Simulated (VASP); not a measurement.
A run of VASP 6.6.1:

Contents of POSCAR:

```
ZrPbO3
1.0
    4.1595502735      0.0000000000      0.0000000000
    0.0000000000      4.1595502735      0.0000000000
    0.0000000000      0.0000000000      8.3191005470
Zr Pb O
2 2 6
Direct
    0.0015644881      0.0000000000      0.0000000000
   -0.0015644881      0.0000000000      0.5000000000
    0.5000000000      0.5000000000      0.2500000000
    0.5000000000      0.5000000000      0.7500000000
    0.4819692046      0.0000000000      0.0000000000
    0.5180307954      0.0000000000      0.5000000000
    0.0000000000      0.0000000000      0.2500000000
    0.0000000000      0.0000000000      0.7500000000
    0.0040912851      0.5000000000      0.0000000000
   -0.0040912851      0.5000000000      0.5000000000
```

File INCAR.step1:

```
SYSTEM = ZrPbO3
  ALGO = Normal
  EDIFF = 1E-4
  ENCUT = 520
  GGA = PE
  ISMEAR = 0
  LASPH = .True.
  LCHARG = .False.
  LREAL = .False.
  LWAVE = .True.
  NBANDS = 55
  NELM = 60
  PREC = Accurate
  SIGMA = 0.05
```

Contents of INCAR.step2:

```
SYSTEM = ZrPbO3
  ALGO = Normal
  EDIFF = 1E-7
  ENCUT = 520
  ISIF = 2
  ISMEAR = 0
  ISTART = 1
  LASPH = .True.
  LCHARG = .True.
  LELF = .True.
  LMIXTAU = .True.
  LREAL = .False.
  LVHAR = .True.
  LWAVE = .False.
  METAGGA = R2SCAN
  NBANDS = 55
  NELM = 60
  PREC = Accurate
  SIGMA = 0.05
```

Contents of KPOINTS:

```
k-points
0
Gamma
  6 6 4
  0 0 0
```

Potentials or basis: VASP PAW PBE potentials, release 64 (Zr_sv, Pb_d, O).

Command:

```console
$ cat potpaw_PBE.64/Zr_sv/POTCAR potpaw_PBE.64/Pb_d/POTCAR potpaw_PBE.64/O/POTCAR > POTCAR
$ cp INCAR.step1 INCAR
$ mpirun -np 1 vasp_std > vasp.out
$ cp INCAR.step2 INCAR
$ mpirun -np 1 vasp_std > vasp.out
```

Hardware: 1 thread of Intel(R) Xeon(R) Platinum 8259CL CPU @ 2.50GHz (Skylake/Cascade Lake), on a shared host.

**Question.** How long does it take, and how much memory?

**Answer.** It took 22 min on 1 thread of Intel(R) Xeon(R) Platinum 8259CL CPU @ 2.50GHz (Skylake/Cascade Lake) (shared host), peak memory 0.47 GiB. Counts: k points 48.
